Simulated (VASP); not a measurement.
Runs of VASP 6.6.1 on GaAs. The structure is that of space group F-43m (No. 216), or close to it. The cells are those of the table. 

```csv
level,cell,k mesh,smearing,gap on the mesh (eV),pressure (GPa),largest force (eV/Å)
PBE,"a = 4.007 Å, angles 60.0°, 2 atoms",4 × 4 × 4,gaussian 0.01 eV,0.46,3.2,-
PBE,"a = 4.004 Å, angles 58.7°, 2 atoms",8 × 8 × 8,fermi-dirac 0.02 eV,0.60,5.5,0.03
PBE,"a = 4.004 Å, angles 58.1°, 2 atoms",8 × 8 × 8,fermi-dirac 0.02 eV,0.62,6.9,0.04
PBE,"a = 4.009 Å, angles 60.6°, 2 atoms",8 × 8 × 8,fermi-dirac 0.02 eV,(b),1.8,0.01
PBE,"a = 4.004 Å, angles 58.1°, 2 atoms",4 × 4 × 4,gaussian 0.01 eV,(a),7.2,0.01
r2SCAN,"a = 4.004 Å, angles 58.1°, 2 atoms",8 × 8 × 8,gaussian 0.01 eV,1.09,(c),-
PBE,"a = 4.012 Å, angles 61.2°, 2 atoms",8 × 8 × 8,fermi-dirac 0.02 eV,0.17,0.8,0.03
PBE,"a = 4.015 Å, angles 61.8°, 2 atoms",8 × 8 × 8,fermi-dirac 0.02 eV,(d),-0.1,0.04
```

Alike in all rows: task single point; potentials or basis VASP PAW PBE potentials, release 64 (Ga_d, As); no spin polarisation; cutoff (eV) 520.

**Question.** Fill in the values left out.

**Answer.** (a) 0.61; (b) 0.29; (c) 4.0; (d) 0.23.

Caveats: some runs use coarse meshes; the cell stands under pressure (at least some runs); the PAW data sets were made with another functional, which shifts forces and pressure a little (at least some runs).

A k mesh can miss the band edges, and the runs leave out spin-orbit coupling on As, Ga.

Wall times with 2 atoms in the input: PBE single point (7 runs), 19 to 95 s each; r2SCAN single point, 6.2 min. They ran on one MPI rank of Intel Xeon 8259CL. Launch command: `mpirun -np 1 vasp_std > vasp.out`. Each time covers all that its run computed. The hosts were shared, so the times are rough.
